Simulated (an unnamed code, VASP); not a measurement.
**WS2 in VASP and in the unnamed code**

```xyz
3
Lattice="3.1457 0.0000 0.0000 -1.5728 2.7242 0.0000 0.0000 0.0000 25.3286" Properties=species:S:1:pos:R:3 pbc="T T T"
S     1.5728    0.9081   14.5413
S     1.5728    0.9081   17.7129
W    -1.5728    2.7242   16.1506
```

Alike in both runs: task single point; functional PBEsol; k mesh 12 × 12 × 1; occupations gaussian, width 0.04 eV; no spin polarisation.

```csv
,VASP,unnamed code
version,VASP 6.6.1,unnamed code
potentials or method,"VASP PAW PBE potentials, release 64 (S, W_sv), cutoff 400 eV","scalar-relativistic, plane waves, PAW"
valence electrons in the cell,26,26
```

```csv
,VASP,unnamed code,unnamed code less VASP
gap on the k mesh at the Fermi level (eV),1.94,1.94,-0.001
least direct gap on the mesh (eV),1.99,1.99,-0.004
rms of the force components (eV/Å),0.349,0.354,+0.0045
```

VASP's potentials were made for PBE, not for PBEsol.

Spin-orbit coupling is off throughout.

How long it took:

|  | VASP | unnamed code |
| --- | --- | --- |
| wall time | not given | 5.2 s |
| run on | 1 core | 2 threads |
| processor | AMD EPYC 7R13 | Intel Xeon Platinum 8375C (Ice Lake) |
| launch command | `mpirun -np 1 vasp_std > vasp.out` | `dft run input.yaml --threads 2 --pin off --max-ram 5120MiB --backend cpu --events-out ev --progress --plain --runs-dir out` |

Each run was timed once on a shared host, so it is rough. A run may also have computed things that aren't shown. The unnamed code was a development build.
